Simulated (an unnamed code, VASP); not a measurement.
LaBr3 in VASP and in the unnamed code

```
La Br
1.0
     4.79328    0.00000    0.00000
     0.00000    4.79328    0.00000
     0.00000    0.00000    4.79328
La Br
1 3
Cartesian
  0.0000 0.0000 0.0000
  0.0000 2.3966 2.3966
  2.3966 0.0000 2.3966
  2.3966 2.3966 0.0000
```

Alike in both runs: task relaxation of cell and atoms; functional PBE; k mesh 6 × 6 × 6; occupations gaussian, width 0.02 eV; no spin polarisation.

```csv
,VASP,unnamed code
version,VASP 6.6.1,unnamed code
potentials or method,"VASP PAW PBE potentials, release 64 (La, Br)","scalar-relativistic, plane waves, PAW"
plane-wave cutoff (eV),500,420
valence electrons in the cell,32,32
```

```csv
,VASP,unnamed code,unnamed code less VASP
"gap on the k mesh at the Fermi level, each at its own relaxed structure (eV)",0.82,0.83,+0.008
relaxed volume (Å³/atom),27.58,27.61,+0.031
relaxed length of the cell vector where the two differ most in proportion (Å),4.796,4.798,+0.0018
```

Spin-orbit coupling is off throughout.

Cost of the runs:

- unnamed code: 24 s of wall time on 1 thread of an Intel Xeon Platinum 8259CL (Skylake/Cascade Lake), started by `dft run input.yaml --threads 1 --pin off --max-ram 2560MiB --backend cpu --events-out ev --progress --plain --runs-dir out`.

Each time is that of a single run on a host shared with other jobs, which can slow it. The unnamed code's time covers its whole relaxation, of 3 steps. The unnamed code was a development build. These times show the scale of the cost.
